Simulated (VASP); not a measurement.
Wanted: the native input for a VASP 6.6.1 run.

```yaml
Task: single point
Functional: PBE
Potentials_or_basis: VASP PAW PBE potentials, release 64 (Sc_sv, Ti_sv, N)
Cutoff: 600 eV
k_mesh: 6 × 6 × 2
Occupations: gaussian, width 0.1 eV
Spin: collinear spin
Starting_moments: "[0.0, 1.0, 1.0, 1.0, 0.0, 0.0, 0.0] μB"
Dipole_correction: no
Further_INCAR_settings: ALGO = Normal; EDIFF = 1e-06; NBANDS = 44
```

The structure of ScTi3N3 lies in POSCAR:

```
ScTi3N3
1.0
    3.0140243705      0.0000000000      0.0000000000
    0.0000000000      3.0140243705      0.0000000000
    0.0000000000      0.0000000000      8.7898609959
Sc Ti N
1 3 3
Direct
    0.0000000000      0.0000000000      0.5000000000
    0.0000000000      0.0000000000      0.0000000000
    0.5000000000      0.5000000000      0.2283539498
    0.5000000000      0.5000000000      0.7716460502
    0.5000000000      0.5000000000      0.0000000000
    0.0000000000      0.0000000000      0.2500917930
    0.0000000000      0.0000000000      0.7499082070
```

The cell was generated, and may not be a known phase.

These files were run (other wordings do the same):

INCAR

```
SYSTEM = ScTi3N3
PREC = Accurate
ENCUT = 600
EDIFF = 1E-6
ISMEAR = 0
SIGMA = 0.1
LREAL = .FALSE.
LASPH = .TRUE.
NELM = 200
ALGO = Normal
ISIF = 2
LWAVE = .FALSE.
LCHARG = .FALSE.
ISPIN = 2
MAGMOM = 0 1 1 1 0 0 0
LORBIT = 11
LMAXMIX = 4
GGA = PE
NBANDS = 44
GGA_COMPAT = .FALSE.
```

KPOINTS

```
Automatic mesh
0
G
  6 6 2
  0 0 0
```

Potentials or basis: VASP PAW PBE potentials, release 64 (Sc_sv, Ti_sv, N).

Run with:

```console
$ cat potpaw_PBE.64/Sc_sv/POTCAR potpaw_PBE.64/Ti_sv/POTCAR potpaw_PBE.64/N/POTCAR > POTCAR
$ mpirun -np 1 vasp_std > vasp.out
```

It gave:

```
Pressure                                              : 0.1 GPa
Largest force                                         : 0.151 eV/Å
Band gap on the k mesh                                : zero (filled and empty bands overlap)
Net moment                                            : 0.00 μB per cell
Valence electrons inside the program's atomic spheres : Sc 9.58; Ti 10.40, 10.36 (each value once); N 3.76, 3.70 (each value once)
```

Wall time 6.5 min on 1 thread of Oxide Virtual Turin-like Processor, with other jobs on the host, peak memory 0.27 GiB.
